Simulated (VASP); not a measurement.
# Si8Ni6Pt (a cell with a defect) in VASP: a series of runs

Runs on Si8Ni6Pt (a cell with a defect). Level: LDA. Tasks: single point.

Program: VASP 6.6.1. These are calculated values, not measurements. Logs are shortened: lines on timing, memory, paths and dates and some standing lists are left out, and cuts for length are marked.

## (1) The cell of the first run

The cell holds a defect, 15 atoms: a = 6.549 Å, b = 7.599 Å, c = 6.160 Å, α = 55.66°, β = 73.38°, γ = 50.96°.

## (2) Single point, LDA

File INCAR:

```
  PREC = Accurate
  ENCUT = 520
  EDIFF = 1E-6
  ISMEAR = 1
  SIGMA = 0.1
  LREAL = F
  LASPH = T
  NELM = 120
  ALGO = Normal
  ISIF = 2
  LWAVE = F
  LCHARG = F
  NBANDS = 64
  GGA_COMPAT = F
```

File KPOINTS:

```
Automatic mesh
0
Gamma
  4 4 4
```

File POSCAR:

```
Si8Ni6Pt
1.0
    0.0000000000      3.3970617500      5.5985038700
    5.1384089300      0.0000000000      5.5985038700
    5.1384089300      3.3970617500      0.0000000000
Si Pt Ni
8 1 6
Direct
    0.2761695700      0.3171448900      0.5138753000
    0.7378785600      0.8554534100      0.9755773200
    0.2577005700      0.1664214600     -0.0059513400
    0.7359829800      0.6641404800      0.5157896400
    0.1683436900      0.7522918500      0.5617308500
    0.6900434500      0.2306020900      0.0834136900
    0.3349702300      0.7626338400      0.9167824700
    0.8072037300      0.2601170600      0.4445775900
    0.2186245300      0.4730083000      0.0331372300
    0.7158057700      0.9700505400      0.5359554300
    0.2799961100      0.0283301200      0.4648454600
    0.7869085400      0.5214104900      0.9717841800
    0.0223281900      0.7815905900      0.2294507200
    0.4722608000      0.7160806000      0.2714318900
    0.9803353200      0.2080081300      0.7795064800
```

Potentials or basis: VASP PAW LDA potentials, release 64 (Si, Pt, Ni).

On the command line:

```
$ cat potpaw_LDA.64/Si/POTCAR potpaw_LDA.64/Pt/POTCAR potpaw_LDA.64/Ni/POTCAR > POTCAR
$ mpirun -np 1 vasp_std > vasp.out
```

OUTCAR:

```text
PREC = Accurate
   ENCUT = 520
   EDIFF = 1E-6
   ISMEAR = 1
   LREAL = F
   LASPH = T
   NELM = 120
   ISIF = 2

 ion  position               nearest neighbor table
   1  0.276  0.317  0.514-  10 2.35  11 2.36  13 2.36  15 2.41   3 2.49   9 2.54   4 2.78   5 3.09
                             2 3.14
   2  0.738  0.855  0.976-  10 2.35  12 2.36  13 2.36  14 2.41   3 2.49   9 2.54   4 2.78   6 3.09
                             1 3.14
   3  0.258  0.166  0.994-  15 2.31  14 2.31   9 2.32  12 2.48  11 2.48   1 2.49   2 2.49   7 3.07
[... 11 lines left out ...]
   9  0.219  0.473  0.033-   3 2.32   5 2.40   6 2.40   7 2.44   1 2.54   2 2.54  13 2.67  11 2.72
                            12 2.72
  10  0.716  0.970  0.536-   5 2.31   6 2.31   4 2.32   2 2.35   1 2.35   8 2.37  13 2.63  11 2.73
                            12 2.73
  11  0.280  0.028  0.465-   7 2.30   5 2.36   1 2.36   8 2.41   4 2.41   3 2.48  15 2.63  14 2.68
                             9 2.72  10 2.73
  12  0.787  0.521  0.972-   7 2.30   6 2.36   2 2.36   8 2.41   4 2.41   3 2.48  14 2.63  15 2.68
                             9 2.72  10 2.73
  13  0.022  0.782  0.229-   5 2.34   6 2.34   1 2.36   2 2.36   7 2.37   4 2.42  10 2.63   9 2.67
                            14 2.73  15 2.73
  14  0.472  0.716  0.271-   5 2.25   3 2.31   4 2.32   8 2.36   7 2.36   2 2.41  12 2.63  11 2.68
                            13 2.73
  15  0.980  0.208  0.780-   6 2.25   3 2.31   4 2.32   8 2.36   7 2.36   1 2.41  11 2.63  12 2.68
                            13 2.73

  LATTYP: Found a face centered orthorhombic cell.
 ALAT       =     6.7941235000
 B/A-ratio  =     1.5126039231
 C/A-ratio  =     1.6480430095

  Lattice vectors:

 A1 = (   5.1384089300,   0.0000000000,  -5.5985038700)
 A2 = (   0.0000000000,   3.3970617500,  -5.5985038700)
 A3 = (   5.1384089300,   3.3970617500,   0.0000000000)

Analysis of symmetry for initial positions (statically):
=====================================================================
 Subroutine PRICEL returns:
 Original cell was already a primitive cell.

 Routine SETGRP: Setting up the symmetry group for a
 face centered orthorhombic supercell.

 Subroutine GETGRP returns: Found  1 space group operations
 (whereof  1 operations were pure point group operations)
 out of a pool of  8 trial point group operations.

The static configuration has the point symmetry C_1 .

Analysis of symmetry for dynamics (positions and initial velocities):
=====================================================================
 Subroutine PRICEL returns:
 Original cell was already a primitive cell.

 Routine SETGRP: Setting up the symmetry group for a
 face centered orthorhombic supercell.

 Subroutine GETGRP returns: Found  1 space group operations
 (whereof  1 operations were pure point group operations)
 out of a pool of  8 trial point group operations.

The dynamic configuration has the point symmetry C_1 .

 Subroutine INISYM returns: Found  1 space group operations
 (whereof  1 operations are pure point group operations),
 and found     1 'primitive' translations

----------------------------------------------------------------------------------------

                                     Primitive cell

  volume of cell :     195.4493

  direct lattice vectors                    reciprocal lattice vectors
     0.000000000  3.397061750  5.598503870    -0.097306385  0.147186020  0.089309575
     5.138408930  0.000000000  5.598503870     0.097306385 -0.147186020  0.089309575
     5.138408930  3.397061750  0.000000000     0.097306385  0.147186020 -0.089309575

  length of vectors
     6.548532211  7.599111258  6.159811269     0.197758584  0.197758584  0.197758584

  position of ions in fractional coordinates (direct lattice)
     0.276169570  0.317144890  0.513875300
     0.737878560  0.855453410  0.975577320
     0.257700570  0.166421460  0.994048660
     0.735982980  0.664140480  0.515789640
     0.168343690  0.752291850  0.561730850
     0.690043450  0.230602090  0.083413690
     0.334970230  0.762633840  0.916782470
     0.807203730  0.260117060  0.444577590
     0.218624530  0.473008300  0.033137230
     0.715805770  0.970050540  0.535955430
     0.279996110  0.028330120  0.464845460
     0.786908540  0.521410490  0.971784180
[... 36 lines left out ...]

  Length of vectors
     0.049439646  0.049439646  0.049439646

  Shift w.r.t. Gamma in fractional coordinates (k-lattice)
     0.000000000  0.000000000  0.000000000

 Subroutine IBZKPT returns following result:
 ===========================================

 Found     36 irreducible k-points:

 Following reciprocal coordinates:
            Coordinates               Weight
  0.000000  0.000000  0.000000      1.000000
  0.250000  0.000000  0.000000      2.000000
  0.000000  0.000000  0.250000      2.000000
 -0.250000 -0.250000 -0.250000      2.000000
  0.000000  0.250000  0.000000      2.000000
  0.500000  0.000000  0.000000      1.000000
[... 16 lines left out ...]
 -0.250000  0.000000  0.250000      2.000000
  0.250000  0.500000  0.250000      2.000000
 [... further k-points ...]
   k-points           NKPTS =     36   k-points in BZ     NKDIM =     36   number of bands    NBANDS=     64
   number of dos      NEDOS =    301   number of ions     NIONS =     15
   total plane-waves  NPLWV = 144000
   dimension x,y,z NGX =    50 NGY =   60 NGZ =   48
   dimension x,y,z NGXF=   100 NGYF=  120 NGZF=   96
   ions per type =               8   1   6
   NGX,Y,Z   is equivalent  to a cutoff of  12.69, 13.13, 12.95 a.u.
   NGXF,Y,Z  is equivalent  to a cutoff of  25.39, 26.25, 25.91 a.u.
 SYSTEM =  unknown system
   PREC   = accura    normal or accurate (medium, high low for compatibility)
   ISTART =      0    job   : 0-new  1-cont  2-samecut
   ICHARG =      2    charge: 1-file 2-atom 10-const
   ISPIN  =      1    spin polarized calculation?
   LNONCOLLINEAR =      F non collinear calculations
   LSORBIT =      F    spin-orbit coupling
   LASPH  =      T    aspherical Exc in radial PAW
   ENCUT  =  520.0 eV  38.22 Ry    6.18 a.u.  12.18 14.13 11.45*2*pi/ulx,y,z
   NELM   =    120;   NELMIN=  2; NELMDL= -5     # of ELM steps
   EDIFF  = 0.1E-05   stopping-criterion for ELM
   LREAL  =      F    real-space projection
   EDIFFG = 0.1E-04   stopping-criterion for IOM
   NSW    =      0    number of steps for IOM
   IBRION =     -1    ionic relax: 0-MD 1-quasi-New 2-CG
   NFREE  =      0    steps in history (QN), initial steepest desc. (CG)
   ISIF   =      2    stress and relaxation
   ISYM   =      2    0-nonsym 1-usesym 2-fastsym
   POTIM  = 0.5000    time-step for ionic-motion
   TEBEG  =    0.0;   TEEND  =   0.0 temperature during run
   PSTRESS=    0.0 pullay stress
   NELECT =     102.0000    total number of electrons
   NUPDOWN=      -1.0000    fix difference up-down
   EMIN   =  10.00;   EMAX   =-10.00  energy-range for DOS
   EFERMI =   0.00;   METHOD = LEGACY
   ISMEAR =     1;   SIGMA  =   0.10  broadening in eV -4-tet -1-fermi 0-gaus
   EFERMI_NEDOS =   21; number of points for ismear=-14 and -15
   IALGO  =     38    algorithm
   IMIX   =      4    mixing-type and parameters
     AMIX     =   0.40;   BMIX     =  1.00
     AMIX_MAG =   1.60;   BMIX_MAG =  1.00
  volume/ion in A,a.u.               =      13.03        87.93
  Fermi-wavevector in a.u.,A,eV,Ry     =   1.318045  2.490744 23.636616  1.737242
  Thomas-Fermi vector in A             =   2.448043
   LORBIT       =      0    0 simple, 1 ext, 2 COOP (PROOUT), +10 PAW based schemes
   GGA     = CA    functional components
   LHFCALC =     F    Hartree Fock is set to
   AEXX    =    0.0000 exact exchange contribution
   IVDW    =     0    specifies the selected vdW correction
   LEPSILON=     F    determine dielectric tensor
   LRPA    =     F    only Hartree local field effects (RPA)
 non-spin polarized calculation
 Methfessel and Paxton  Order N= 1 SIGMA  =   0.10
  energy-cutoff  :      520.00
  volume of cell :      195.45
 maximum number of plane-waves:      5282
 NGX is ok and might be reduce to    50
   NGX = 25   NGY = 29   NGZ = 23

 number of electron     102.0000000 magnetization

 Free energy of the ion-electron system (eV)
  ---------------------------------------------------
  ext. energy  EPLUGINS =         0.00000000
  ---------------------------------------------------
  free energy    TOTEN  =      -102.44144596 eV

  energy without entropy =     -102.43811571  energy(sigma->0) =     -102.44033588

 E-fermi :   9.8084     XC(G=0): -12.1267

 val. band max:        9.7897164797   @ k =   0.5000   0.0000   0.2500
 cond. band min:       9.8265602152   @ k =   0.2500   0.5000   0.2500
 fundamental gap:      0.0368437356
 Fermi energy:         9.8083770300

 k-point     1 :       0.0000    0.0000    0.0000
  band No.  band energies     occupation
      1      -2.9293      2.00000
      2       0.4243      2.00000
      3       1.0843      2.00000
      4       1.1113      2.00000
      5       1.4099      2.00000
      6       1.4414      2.00000
[... 1573 lines left out ...]
     62      13.5236      0.00000
     63      13.8148      0.00000

 [... further k-points ...]

 [bands above 63 left out]

------------------------ aborting loop because EDIFF is reached ----------------------------------------

  FORCE on cell =-STRESS in cart. coord.  units (eV):
  Direction    XX          YY          ZZ          XY          YZ          ZX
  --------------------------------------------------------------------------------------
  -------------------------------------------------------------------------------------
  Total       -8.3692877     -9.4071396     -8.6269100      0.0004137     -0.0002153     -0.0329554
  in kB      -68.6064579    -77.1141517    -70.7182925      0.0033909     -0.0017651     -0.2701488
  external PRESSURE =     -72.1463007 kB  Pullay stress =       0.0000000 kB

 VOLUME and BASIS-vectors are now :
 -----------------------------------------------------------------------------
  energy-cutoff  :      520.00
  volume of cell :      195.45
      direct lattice vectors                 reciprocal lattice vectors
     0.000000000  3.397061750  5.598503870    -0.097306385  0.147186020  0.089309575
     5.138408930  0.000000000  5.598503870     0.097306385 -0.147186020  0.089309575
     5.138408930  3.397061750  0.000000000     0.097306385  0.147186020 -0.089309575

 POSITION                                       TOTAL-FORCE (eV/Angst)
 -----------------------------------------------------------------------------------
      4.27012      2.68383      3.32167        -0.234858     -0.137723     -0.119397
      9.40858      5.82072      8.92028        -0.234925      0.138212     -0.119973
      5.96297      4.25227      2.37445         0.179111      0.000529     -0.136604
      6.06296      4.25235      7.83860         0.139971     -0.000163      0.009575
      6.75199      2.48011      5.15418        -0.064125     -0.119335      0.038131
      1.61354      2.62748      5.15424        -0.063366      0.119176      0.037494
      8.62953      4.25228      6.14494         0.139091      0.000511      0.008563
      3.62101      4.25238      5.97540         0.002532     -0.000435      0.150764
      2.60078      0.85525      3.87211         0.066450      0.000113     -0.025254
      7.73847      4.25231      9.43827        -0.066246      0.000126      0.078378
      2.53414      2.53027      1.72617         0.044660      0.043605     -0.051502
      7.67264      5.97439      7.32463         0.044263     -0.043582     -0.051144
      5.19514      0.85531      4.50074        -0.011091     -0.000667     -0.038259
      5.07424      2.52637      6.65293         0.029450     -0.056805      0.109736
      5.07425      5.97829      6.65295         0.029084      0.056439      0.109492
 -----------------------------------------------------------------------------------
    total drift:                               -0.000141     -0.000135     -0.000326

  FREE ENERGIE OF THE ION-ELECTRON SYSTEM (eV)
  ---------------------------------------------------
  free  energy   TOTEN  =      -102.4414459583 eV

  energy  without entropy=     -102.4381157121  energy(sigma->0) =     -102.44033588
```

Run time: 16 min. Hardware: 1 thread of Oxide Virtual Turin-like, shared host; peak memory 0.49 GiB.

Results:

```
Free energy            : -102.4414 eV
Pressure               : -7.2 GPa
Largest force          : 0.298 eV/Å
Band gap on the k mesh : zero (bands 51 and 52 overlap by 0.45 eV)
```

Forces on the atoms (eV/Å):
```
Si  -0.235 -0.138 -0.119
Si  -0.235  0.138 -0.120
Si   0.179  0.001 -0.137
Si   0.140  0.000  0.010
Si  -0.064 -0.119  0.038
Si  -0.063  0.119  0.037
Si   0.139  0.001  0.009
Si   0.003  0.000  0.151
Pt   0.066  0.000 -0.025
Ni  -0.066  0.000  0.078
Ni   0.045  0.044 -0.052
Ni   0.044 -0.044 -0.051
Ni  -0.011 -0.001 -0.038
Ni   0.029 -0.057  0.110
Ni   0.029  0.056  0.109
```

Levels at points of the mesh, in eV from the Fermi level:
| k point | band 49 | band 50 | band 51 | band 52 | band 53 | band 54 |
| --- | --- | --- | --- | --- | --- | --- |
| (0.00, 0.00, 0.00) | -1.13 | -0.95 | -0.89 | 0.72 | 1.39 | 2.20 |
| (0.50, 0.00, 0.00) | -0.81 | -0.65 | -0.22 | 0.27 | 0.35 | 0.64 |
| (0.00, 0.00, 0.50) | -0.81 | -0.65 | -0.22 | 0.27 | 0.34 | 0.64 |
| (0.50, 0.50, 0.50) | -0.82 | -0.61 | -0.13 | 0.04 | 0.29 | 0.62 |
| (0.00, 0.50, 0.00) | -0.82 | -0.61 | -0.13 | 0.04 | 0.29 | 0.62 |
| (0.50, 0.50, 0.00) | -1.17 | -0.46 | -0.34 | 0.04 | 0.60 | 0.67 |
| (0.50, 0.00, 0.50) | -0.75 | -0.72 | -0.46 | 0.58 | 1.24 | 1.53 |
| (0.00, 0.50, 0.50) | -1.54 | -0.16 | 0.29 | 0.83 | 1.04 | 1.34 |

Caveat: spin-orbit coupling is left out, which moves the levels of the heavy elements. Spin polarisation is off, so any magnetic state and its effect on volume and gap are missing.

(Continued in part 2 of 2.)

The gap in the log of VASP goes by the Fermi energy; the results here count the filled bands.